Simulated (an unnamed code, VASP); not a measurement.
# One calculation of BaTiO3, two programs

The input INCAR:

```
PREC = Accurate ; ENCUT = 1000
EDIFF = 1E-8 ; ISMEAR = -1
SIGMA = 0.03 ; LREAL = F
LASPH = T ; NELM = 120
ALGO = Normal ; ISIF = 2
LWAVE = F ; LCHARG = F
GGA = PS ; LEFG = T
NBANDS = 28 ; GGA_COMPAT = F
```

KPOINTS

```
Automatic mesh
0
Gamma
  7 7 7
```

The input POSCAR:

```
BaTiO3
1.0
    3.9598020000      0.0000000000      0.0000000000
    0.0000000000      3.9598020000      0.0000000000
    0.0000000000      0.0000000000      4.0180000000
Ba Ti O
1 1 3
Direct
    0.0000000000      0.0000000000      0.0000000000
    0.5000000000      0.5000000000      0.5000000000
    0.5000000000      0.5000000000      0.0000000000
    0.5000000000      0.0000000000      0.5000000000
    0.0000000000      0.5000000000      0.5000000000
```

Input for the unnamed code:

```yaml
crystal:
  lattice:
    - [3.959802, 0.0, 0.0]
    - [0.0, 3.959802, 0.0]
    - [0.0, 0.0, 4.018]
  atoms:
    - { symbol: Ba, position: [0.0, 0.0, 0.0] }
    - { symbol: Ti, position: [0.5, 0.5, 0.5] }
    - { symbol: O, position: [0.5, 0.5, 0.0] }
    - { symbol: O, position: [0.5, 0.0, 0.5] }
    - { symbol: O, position: [0.0, 0.5, 0.5] }
kpoints:
  mp_grid: { grid: [7, 7, 7] }
scf:
  occupations: { method: fermi_dirac, width: 0.03 }
hamiltonian:
  xc: pbesol
  pseudopotentials: { kind: paw }
output:
  forces: true
  stress: true
  eigenvalues: true
  efg: { contact_densities: true }
```

Change from the starting cell: equal xx and yy strain of -1 %, PAW files.

Alike in both runs: task electric field gradients; functional PBEsol; k mesh 7 × 7 × 7; occupations fermi-dirac, width 0.03 eV; no spin polarisation.

```csv
,VASP,unnamed code
version,VASP 6.6.1,unnamed code
potentials or method,"VASP PAW PBE potentials, release 64 (Ba_sv, Ti_sv, O_h)","PAW with the unnamed code's default frozen-core files, scalar-relativistic"
plane-wave cutoff (eV),1000,420
valence electrons in the cell,40,40
```

```csv
,VASP,unnamed code,unnamed code less VASP
gap on the k mesh at the Fermi level (eV),1.79,1.85,+0.066
size of Vzz on the site where it differs most (V/Å²),19.0,20.0,+0.94
```

VASP's potentials were made for PBE, not for PBEsol. The functional is the same, so the differences come from potentials, cutoffs and numerics.

Spin-orbit coupling is off throughout.

Run times:

|  | unnamed code | VASP |
| --- | --- | --- |
| wall time | 2.1 s | not given |
| run on | 2 threads | 1 core |
| processor | Intel Xeon 6975P-C (Granite Rapids) | AMD EPYC 7R43 (Zen 3) |
| launch command | `dft run input.yaml --threads 2 --pin off --max-ram 8192MiB --backend cpu --events-out ev --progress --plain --runs-dir out` | `mpirun -np 1 vasp_std > vasp.out` |

Each time is that of a single run on a host shared with other jobs, which can slow it. A time includes anything else that the run computed. The unnamed code was a development build.
